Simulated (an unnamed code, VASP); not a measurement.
Two plane-wave programs on TiAl3

```xyz
4
Lattice="2.7848 0.0000 0.0000 0.0000 4.6745 0.0000 0.0000 0.0000 4.9023" Properties=species:S:1:pos:R:3 pbc="T T T"
Ti    0.0000    2.3373    0.8028
Al    1.3924    2.3373    3.2546
Al    1.3924    0.0000    1.6357
Al    0.0000    0.0000    4.1114
```

Alike in both runs: functional r2SCAN; k mesh 14 × 10 × 10; occupations gaussian, width 0.1 eV; no spin polarisation.

The unnamed code relaxed the structure, and its values are those at the end. VASP's run is a single point on that final structure, the one shown.

```csv
,VASP,unnamed code
version,VASP 6.6.1,unnamed code
potentials or method,"VASP PAW PBE potentials, release 64 (Ti_sv, Al)","scalar-relativistic, plane waves, PAW"
plane-wave cutoff (eV),520,500
valence electrons in the cell,21,21
```

|  | VASP | unnamed code | unnamed code less VASP |
| --- | --- | --- | --- |
| gap on the k mesh at the Fermi level (eV) | none | none | - |
| pressure (GPa) | -0.1 | 0.0 | +0.09 |
| rms of the force components (eV/Å) | 0.005 | 0.001 | -0.0035 |

VASP's potentials were made for PBE, not for r2SCAN. A gap of «none» marks a metal or a gap that the smearing closes.

How long it took:

|  | unnamed code | VASP |
| --- | --- | --- |
| wall time | 145 s | not given |
| run on | 2 threads | 1 core |
| processor | Arm Neoverse V2 | Intel Xeon 8259CL |
| launch command | `dft run input.yaml --threads 2 --pin off --max-ram 5120MiB --backend cpu --events-out ev --progress --plain --runs-dir out` | `mpirun -np 1 vasp_std > vasp.out` |

Each run was timed once on a host shared with other jobs, which can slow it. The unnamed code's time covers its whole relaxation, of 5 steps. The unnamed code was a development build. These times show the scale of the cost.
